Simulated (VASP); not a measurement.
# Ag (P1) in VASP: notebook

The runs below take Ag through single point, with LDA.

All numbers are computed with VASP 6.6.1; they aren't measurements. Logs are shortened: lines on timing, memory, paths and dates and some standing lists are left out, and cuts for length are marked.

### 1 The cell of the first run

The typed cell holds 7 atoms: a = 5.735 Å, b = 5.735 Å, c = 5.735 Å, α = 109.47°, β = 109.47°, γ = 109.47°.

### 2 Single point, LDA

INCAR

```
  PREC = Accurate
  ENCUT = 400
  EDIFF = 1E-6
  ISMEAR = 0
  SIGMA = 0.05
  LREAL = False
  LASPH = True
  NELM = 120
  ALGO = Normal
  ISIF = 2
  LWAVE = False
  LCHARG = True
  LELF = True
  LVHAR = True
  NBANDS = 48
  GGA_COMPAT = False
```

KPOINTS

```
Automatic mesh
0
Gamma
  2 2 2
```

POSCAR

```
Ag
1.0
   -3.3113080000      3.3113080000      3.3113080000
    3.3113080000     -3.3113080000      3.3113080000
    3.3113080000      3.3113080000     -3.3113080000
Ag
7
Direct
   -0.0001528097     -0.0008727669      0.0903069120
   -0.0808697047      0.4200550055     -0.0469756966
    0.0796319762      0.5074404133      0.5346375209
    0.5091065223      0.0793736191      0.0427480621
    0.4178587434     -0.0807445275      0.4488159966
    0.4984187517      0.5724835926      0.0245593282
    0.5760063697      0.5022648150      0.5309077259
```

Potentials or basis: VASP PAW LDA potentials, release 64 (Ag).

Launch:

```bash
$ cat potpaw_LDA.64/Ag/POTCAR > POTCAR
$ mpirun -np 1 vasp_std > vasp.out
```

OUTCAR:

```text
PREC = Accurate
   ENCUT = 400
   EDIFF = 1E-6
   ISMEAR = 0
   LREAL = False
   LASPH = True
   NELM = 120
   ISIF = 2

 ion  position               nearest neighbor table
   1  1.000  0.999  0.090-   5 2.87   6 2.89   7 2.90   2 2.90   4 2.92   3 2.93   4 2.94   7 2.97
                             2 2.98
   2  0.919  0.420  0.953-   4 2.83   5 2.86   7 2.86   5 2.88   1 2.90   6 2.93   3 2.96   3 2.97
                             1 2.98   6 2.98
   3  0.080  0.507  0.535-   5 2.82   6 2.83   7 2.86   7 2.87   4 2.93   1 2.93   2 2.96   4 2.96
                             2 2.97
   4  0.509  0.079  0.043-   7 2.83   2 2.83   6 2.85   6 2.88   5 2.91   1 2.92   3 2.93   1 2.94
                             3 2.96   5 3.02
   5  0.418  0.919  0.449-   3 2.82   2 2.86   6 2.87   1 2.87   2 2.88   4 2.91   7 2.95   7 2.98
                             4 3.02
   6  0.498  0.572  0.025-   3 2.83   4 2.85   5 2.87   4 2.88   1 2.89   7 2.93   2 2.93   7 2.97
                             2 2.98
   7  0.576  0.502  0.531-   4 2.83   2 2.86   3 2.86   3 2.87   1 2.90   6 2.93   5 2.95   6 2.97
                             1 2.97   5 2.98

  LATTYP: Found a body centered cubic cell.
 ALAT       =     6.6226160000

  Lattice vectors:

 A1 = (  -3.3113080000,   3.3113080000,   3.3113080000)
 A2 = (   3.3113080000,  -3.3113080000,   3.3113080000)
 A3 = (   3.3113080000,   3.3113080000,  -3.3113080000)

Analysis of symmetry for initial positions (statically):
=====================================================================
 Subroutine PRICEL returns:
 Original cell was already a primitive cell.

 Routine SETGRP: Setting up the symmetry group for a
 body centered cubic supercell.

 Subroutine GETGRP returns: Found  1 space group operations
 (whereof  1 operations were pure point group operations)
 out of a pool of 48 trial point group operations.

The static configuration has the point symmetry C_1 .

Analysis of symmetry for dynamics (positions and initial velocities):
=====================================================================
 Subroutine PRICEL returns:
 Original cell was already a primitive cell.

 Routine SETGRP: Setting up the symmetry group for a
 body centered cubic supercell.

 Subroutine GETGRP returns: Found  1 space group operations
 (whereof  1 operations were pure point group operations)
 out of a pool of 48 trial point group operations.

The dynamic configuration has the point symmetry C_1 .

 Subroutine INISYM returns: Found  1 space group operations
 (whereof  1 operations are pure point group operations),
 and found     1 'primitive' translations

----------------------------------------------------------------------------------------

                                     Primitive cell

  volume of cell :     145.2308

  direct lattice vectors                    reciprocal lattice vectors
    -3.311308000  3.311308000  3.311308000     0.000000000  0.150997733  0.150997733
     3.311308000 -3.311308000  3.311308000     0.150997733  0.000000000  0.150997733
     3.311308000  3.311308000 -3.311308000     0.150997733  0.150997733  0.000000000

  length of vectors
     5.735353696  5.735353696  5.735353696     0.213543041  0.213543041  0.213543041

  position of ions in fractional coordinates (direct lattice)
     0.999847190  0.999127233  0.090306912
     0.919130295  0.420055005  0.953024303
     0.079631976  0.507440413  0.534637521
     0.509106522  0.079373619  0.042748062
     0.417858743  0.919255472  0.448815997
     0.498418752  0.572483593  0.024559328
     0.576006370  0.502264815  0.530907726

  ion indices of the primitive-cell ions
   primitive index   ion index
                 1           1
                 2           2
                 3           3
                 4           4
                 5           5
                 6           6
                 7           7

----------------------------------------------------------------------------------------

 KPOINTS: Automatic mesh

Automatic generation of k-mesh.
 Grid dimensions read from file:
 generate k-points for:    2    2    2

 Generating k-lattice:

  Cartesian coordinates                     Fractional coordinates (reciprocal lattice)
     0.000000000  0.075498866  0.075498866     0.500000000  0.000000000  0.000000000
     0.075498866  0.000000000  0.075498866     0.000000000  0.500000000  0.000000000
     0.075498866  0.075498866  0.000000000     0.000000000  0.000000000  0.500000000

  Length of vectors
     0.106771521  0.106771521  0.106771521

  Shift w.r.t. Gamma in fractional coordinates (k-lattice)
     0.000000000  0.000000000  0.000000000

 Subroutine IBZKPT returns following result:
 ===========================================

 Found      8 irreducible k-points:

 Following reciprocal coordinates:
            Coordinates               Weight
  0.000000  0.000000  0.000000      1.000000
  0.500000  0.000000  0.000000      1.000000
  0.000000  0.500000  0.000000      1.000000
  0.000000  0.000000  0.500000      1.000000
  0.500000  0.000000  0.500000      1.000000
  0.500000  0.500000  0.000000      1.000000
  0.000000  0.500000  0.500000      1.000000
  0.500000  0.500000  0.500000      1.000000
   k-points           NKPTS =      8   k-points in BZ     NKDIM =      8   number of bands    NBANDS=     48
   number of dos      NEDOS =    301   number of ions     NIONS =      7
   total plane-waves  NPLWV =  64000
   dimension x,y,z NGX =    40 NGY =   40 NGZ =   40
   dimension x,y,z NGXF=    80 NGYF=   80 NGZF=   80
   ions per type =               7
   NGX,Y,Z   is equivalent  to a cutoff of  11.59, 11.59, 11.59 a.u.
   NGXF,Y,Z  is equivalent  to a cutoff of  23.19, 23.19, 23.19 a.u.
 SYSTEM =  unknown system
   PREC   = accura    normal or accurate (medium, high low for compatibility)
   ISTART =      0    job   : 0-new  1-cont  2-samecut
   ICHARG =      2    charge: 1-file 2-atom 10-const
   ISPIN  =      1    spin polarized calculation?
   LNONCOLLINEAR =      F non collinear calculations
   LSORBIT =      F    spin-orbit coupling
   LASPH  =      T    aspherical Exc in radial PAW
   ENCUT  =  400.0 eV  29.40 Ry    5.42 a.u.   9.35  9.35  9.35*2*pi/ulx,y,z
   NELM   =    120;   NELMIN=  2; NELMDL= -5     # of ELM steps
   EDIFF  = 0.1E-05   stopping-criterion for ELM
   LREAL  =      F    real-space projection
[... 7 lines left out ...]
   TEBEG  =    0.0;   TEEND  =   0.0 temperature during run
   PSTRESS=    0.0 pullay stress
   NELECT =      77.0000    total number of electrons
   NUPDOWN=      -1.0000    fix difference up-down
   EMIN   =  10.00;   EMAX   =-10.00  energy-range for DOS
   EFERMI =   0.00;   METHOD = LEGACY
   ISMEAR =     0;   SIGMA  =   0.05  broadening in eV -4-tet -1-fermi 0-gaus
   EFERMI_NEDOS =   21; number of points for ismear=-14 and -15
   IALGO  =     38    algorithm
   IMIX   =      4    mixing-type and parameters
     AMIX     =   0.40;   BMIX     =  1.00
     AMIX_MAG =   1.60;   BMIX_MAG =  1.00
  volume/ion in A,a.u.               =      20.75       140.01
  Fermi-wavevector in a.u.,A,eV,Ry     =   1.325009  2.503904 23.887053  1.755649
  Thomas-Fermi vector in A             =   2.454502
   LORBIT       =      0    0 simple, 1 ext, 2 COOP (PROOUT), +10 PAW based schemes
   GGA     = CA    functional components
   LHFCALC =     F    Hartree Fock is set to
   AEXX    =    0.0000 exact exchange contribution
   IVDW    =     0    specifies the selected vdW correction
   LEPSILON=     F    determine dielectric tensor
   LRPA    =     F    only Hartree local field effects (RPA)
 non-spin polarized calculation
 Gauss-broadening in eV      SIGMA  =   0.05
  energy-cutoff  :      400.00
  volume of cell :      145.23
 maximum number of plane-waves:      2659
 NGX is ok and might be reduce to    40

 number of electron      77.0000004 magnetization

 Free energy of the ion-electron system (eV)
  ---------------------------------------------------
  ext. energy  EPLUGINS =         0.00000000
  ---------------------------------------------------
  free energy    TOTEN  =       -23.17643884 eV

  energy without entropy =      -23.16114754  energy(sigma->0) =      -23.16879319

 E-fermi :   6.0226     XC(G=0): -11.3252

 val. band max:        6.0198807083   @ k =   0.5000   0.0000   0.5000
 cond. band min:       6.0540151836   @ k =   0.0000   0.0000   0.5000
 fundamental gap:      0.0341344752
 Fermi energy:         6.0226297587

 k-point     1 :       0.0000    0.0000    0.0000
  band No.  band energies     occupation
      1      -1.1104      2.00000
      2      -0.0302      2.00000
      3      -0.0158      2.00000
      4       0.1223      2.00000
      5       0.1394      2.00000
      6       0.1681      2.00000
[... 40 lines left out ...]
     47       9.2566      0.00000
     48      11.3133      0.00000

 k-point     2 :       0.5000    0.0000    0.0000
  band No.  band energies     occupation
      1      -0.0846      2.00000
      2       0.1787      2.00000
      3       0.3350      2.00000
      4       0.3569      2.00000
      5       0.4928      2.00000
      6       0.5843      2.00000
[... 40 lines left out ...]
     47      13.4017      0.00000
     48      13.5341      0.00000

 k-point     3 :       0.0000    0.5000    0.0000
  band No.  band energies     occupation
      1      -0.0815      2.00000
      2       0.1525      2.00000
      3       0.3537      2.00000
      4       0.3628      2.00000
      5       0.5048      2.00000
      6       0.5768      2.00000
[... 40 lines left out ...]
     47      13.3811      0.00000
     48      13.5366      0.00000

 k-point     4 :       0.0000    0.0000    0.5000
  band No.  band energies     occupation
      1      -0.0513      2.00000
      2       0.0575      2.00000
      3       0.2212      2.00000
      4       0.2221      2.00000
      5       0.3744      2.00000
      6       0.5080      2.00000
[... 40 lines left out ...]
     47      13.2534      0.00000
     48      13.4329      0.00000

 k-point     5 :       0.5000    0.0000    0.5000
  band No.  band energies     occupation
      1      -0.0194      2.00000
      2       0.0468      2.00000
      3       0.2291      2.00000
      4       0.2478      2.00000
      5       0.3667      2.00000
      6       0.4977      2.00000
[... 40 lines left out ...]
     47      13.2710      0.00000
     48      13.3497      0.00000

 k-point     6 :       0.5000    0.5000    0.0000
  band No.  band energies     occupation
      1      -0.0776      2.00000
      2       0.1759      2.00000
      3       0.3623      2.00000
      4       0.3795      2.00000
      5       0.5019      2.00000
      6       0.5656      2.00000
[... 40 lines left out ...]
     47      13.3974      0.00000
     48      13.5338      0.00000

 k-point     7 :       0.0000    0.5000    0.5000
  band No.  band energies     occupation
      1      -0.0548      2.00000
      2       0.0775      2.00000
      3       0.2055      2.00000
      4       0.2173      2.00000
      5       0.3720      2.00000
      6       0.5120      2.00000
[... 40 lines left out ...]
     47      13.1800      0.00000
     48      13.4002      0.00000

 k-point     8 :       0.5000    0.5000    0.5000
  band No.  band energies     occupation
      1       0.3983      2.00000
      2       0.4596      2.00000
      3       0.4714      2.00000
      4       0.5074      2.00000
      5       0.6069      2.00000
      6       0.6265      2.00000
[... 40 lines left out ...]
     47      12.4618      0.00000
     48      12.4955      0.00000

------------------------ aborting loop because EDIFF is reached ----------------------------------------

  FORCE on cell =-STRESS in cart. coord.  units (eV):
  Direction    XX          YY          ZZ          XY          YZ          ZX
  --------------------------------------------------------------------------------------
  -------------------------------------------------------------------------------------
  Total       -9.6831320     -8.8725664     -9.3446794      0.5494650     -0.2532952     -0.2306177
  in kB     -106.8237229    -97.8816122   -103.0899338      6.0616643     -2.7943377     -2.5441599
  external PRESSURE =    -102.5984230 kB  Pullay stress =       0.0000000 kB

 VOLUME and BASIS-vectors are now :
 -----------------------------------------------------------------------------
  energy-cutoff  :      400.00
  volume of cell :      145.23
      direct lattice vectors                 reciprocal lattice vectors
    -3.311308000  3.311308000  3.311308000     0.000000000  0.150997733  0.150997733
     3.311308000 -3.311308000  3.311308000     0.150997733  0.000000000  0.150997733
     3.311308000  3.311308000 -3.311308000     0.150997733  0.150997733  0.000000000

 POSITION                                       TOTAL-FORCE (eV/Angst)
 -----------------------------------------------------------------------------------
      0.29665      0.30142      6.32019         0.012947      0.011607     -0.012539
      1.50317      4.80835      1.27870        -0.005250      0.008179      0.001695
      3.18696      0.35374      0.17363        -0.029609     -0.012434     -0.008980
     -1.28143      1.56453      1.80709        -0.006143     -0.023424     -0.011455
      3.14645     -0.17411      2.94143         0.006967     -0.012454      0.034309
      0.32658     -0.16393      3.46476         0.012829      0.014031      0.002463
      1.51382      2.00218      1.81249         0.008258      0.014495     -0.005492
 -----------------------------------------------------------------------------------
    total drift:                                0.000016     -0.000212      0.000561

  FREE ENERGIE OF THE ION-ELECTRON SYSTEM (eV)
  ---------------------------------------------------
  free  energy   TOTEN  =       -23.1764388423 eV

  energy  without entropy=      -23.1611475357  energy(sigma->0) =      -23.16879319
```

Run time: 45 s. Hardware: 1 thread of Intel Xeon 8481C, shared host; peak memory 0.2 GiB.

Results:

* Free energy: -23.1764 eV
* Pressure: -10.3 GPa
* Largest force: 0.037 eV/Å
* Band gap on the k mesh: zero (an odd number of electrons rules out a gap without spin polarisation)

Forces on the atoms (eV/Å):
```
Ag   0.013  0.012 -0.013
Ag  -0.005  0.008  0.002
Ag  -0.030 -0.012 -0.009
Ag  -0.006 -0.023 -0.011
Ag   0.007 -0.012  0.034
Ag   0.013  0.014  0.002
Ag   0.008  0.014 -0.005
```

Caveat: the k points lie up to 0.67 Å⁻¹ apart, too coarse for converged energies and pressures of a metal.

### 3 Single point, LDA

INCAR

```
ALGO = Normal
EDIFF = 1E-6
ENCUT = 400
GGA_COMPAT = F
ISIF = 2
ISMEAR = 0
LASPH = T
LCHARG = F
LREAL = F
LWAVE = F
NBANDS = 48
NELM = 120
PREC = Accurate
SIGMA = 0.05
```

KPOINTS

```
k-points
0
Gamma
  2 2 2
```

POSCAR

```
Ag
1.0
   -3.3113080000      3.3113080000      3.3113080000
    3.3113080000     -3.3113080000      3.3113080000
    3.3113080000      3.3113080000     -3.3113080000
Ag
7
Direct
    0.0009916021      0.0007572536      0.3896901164
   -0.0766798196      0.4833266794     -0.0303590001
    0.0761018003      0.5780452921      0.5470311128
    0.5689120432      0.0801329867      0.0518465815
    0.4920169009     -0.0799599433      0.4617605792
    0.4317618597      0.5058143187     -0.0281853878
    0.5068956135      0.4318832618      0.4832159980
```

Potentials or basis: VASP PAW LDA potentials, release 64 (Ag).

Launch:

```bash
$ cat potpaw_LDA.64/Ag/POTCAR > POTCAR
$ mpirun -np 1 vasp_std > vasp.out
```

Wall time 34 s (1 thread of Intel Xeon 8481C, shared host); peak memory 0.19 GiB.

It converged, with:

```
Free energy            : -23.1649 eV
Pressure               : -10.2 GPa
Largest force          : 0.124 eV/Å
Band gap on the k mesh : zero (an odd number of electrons rules out a gap without spin polarisation)
```

Forces on the atoms (eV/Å):
```
Ag   0.069  0.067 -0.079
Ag   0.038 -0.026  0.038
Ag   0.011 -0.018  0.019
Ag  -0.036  0.022  0.012
Ag  -0.022  0.035  0.042
Ag  -0.039 -0.053 -0.029
Ag  -0.021 -0.026 -0.004
```

Stress tensor (GPa, compression positive):
```
-10.59   0.64  -0.37
  0.64 -10.17  -0.56
 -0.37  -0.56  -9.85
```

Levels at points of the mesh, in eV from the Fermi level:
| k point | band 35 | band 36 | band 37 | band 38 | band 39 | band 40 | band 41 | band 42 |
| --- | --- | --- | --- | --- | --- | --- | --- | --- |
| (0.00, 0.00, 0.00) | -3.01 | -3.00 | 0.29 | 0.33 | 0.35 | 1.28 | 1.31 | 1.35 |
| (0.50, 0.00, 0.00) | -3.15 | -3.11 | -2.99 | -0.29 | -0.01 | 0.50 | 0.77 | 2.89 |
| (0.00, 0.50, 0.00) | -3.16 | -3.12 | -2.98 | -0.29 | -0.03 | 0.51 | 0.75 | 2.87 |
| (0.00, 0.00, 0.50) | -3.12 | -3.11 | -3.01 | -0.40 | 0.01 | 0.68 | 0.70 | 2.65 |
| (0.50, 0.00, 0.50) | -3.12 | -3.08 | -2.98 | -0.41 | 0.02 | 0.70 | 0.73 | 2.58 |
| (0.50, 0.50, 0.00) | -3.16 | -3.11 | -2.97 | -0.27 | -0.03 | 0.51 | 0.76 | 2.92 |
| (0.00, 0.50, 0.50) | -3.12 | -3.09 | -3.00 | -0.45 | 0.06 | 0.68 | 0.73 | 2.61 |
| (0.50, 0.50, 0.50) | -3.10 | -2.37 | -2.35 | -1.72 | -1.71 | -1.67 | -0.53 | 5.38 |

Caveat: the k points lie up to 0.67 Å⁻¹ apart, too coarse for converged energies and pressures of a metal.

The gap in the log of VASP goes by the Fermi energy; the results here count the filled bands.